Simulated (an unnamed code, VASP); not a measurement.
**Lu2NF3: VASP beside the unnamed code**

```
Lu N F
1.0
     5.98250    0.00000    0.34724
     0.00000    3.81696    0.00000
     0.40558    0.00000    7.04526
Lu N F
4 2 6
Direct
  0.75070 0.75000 0.86280
  0.24930 0.25000 0.13720
  0.71646 0.25000 0.43927
  0.28354 0.75000 0.56073
  0.35898 0.25000 0.41160
  0.64102 0.75000 0.58840
  0.13457 0.75000 0.88221
  0.06087 0.75000 0.29211
  0.86543 0.25000 0.11779
  0.93913 0.25000 0.70789
  0.52916 0.25000 0.89323
  0.47084 0.75000 0.10677
```

Alike in both runs: functional PBE; k mesh 2 × 3 × 2; occupations gaussian, width 0.15 eV; no spin polarisation.

The unnamed code relaxed the structure, and its values are those at the end. VASP's run is a single point on that final structure, the one shown.

|  | VASP | unnamed code |
| --- | --- | --- |
| version | VASP 6.6.1 | unnamed code |
| potentials or method | VASP PAW PBE potentials, release 64 (Lu, N_h, F_h) | scalar-relativistic, plane waves, PAW |
| plane-wave cutoff (eV) | 1350 | 420 |
| valence electrons in the cell | 152 | 152 |

The unnamed code gave:

| Property | Result |
| --- | --- |
| gap on the k mesh at the Fermi level (eV) | 3.16 |
| least direct gap on the mesh (eV) | 3.20 |
| pressure (GPa) | 0.1 |
| rms of the force components (eV/Å) | 0.019 |

Q: Estimate VASP's values.

A: gap on the k mesh at the Fermi level (eV): 3.15; least direct gap on the mesh (eV): 3.19; pressure (GPa): 0.5; rms of the force components (eV/Å): 0.037.

The functional is the same, so the differences come from potentials, cutoffs and numerics.

The k mesh is coarse, so the values compare programs but aren't converged. Spin-orbit coupling is off throughout.

How long it took:

- unnamed code: 218 s of wall time on 1 thread of an Intel Xeon Platinum 8488C (Sapphire Rapids), started by `dft run input.yaml --threads 1 --pin off --max-ram 2560MiB --backend cpu --events-out ev --progress --plain --runs-dir out`.

Each time is that of a single run on a shared host, so it is rough. The unnamed code's time covers its whole relaxation, of 16 steps. The unnamed code was a development build. These times show the scale of the cost.
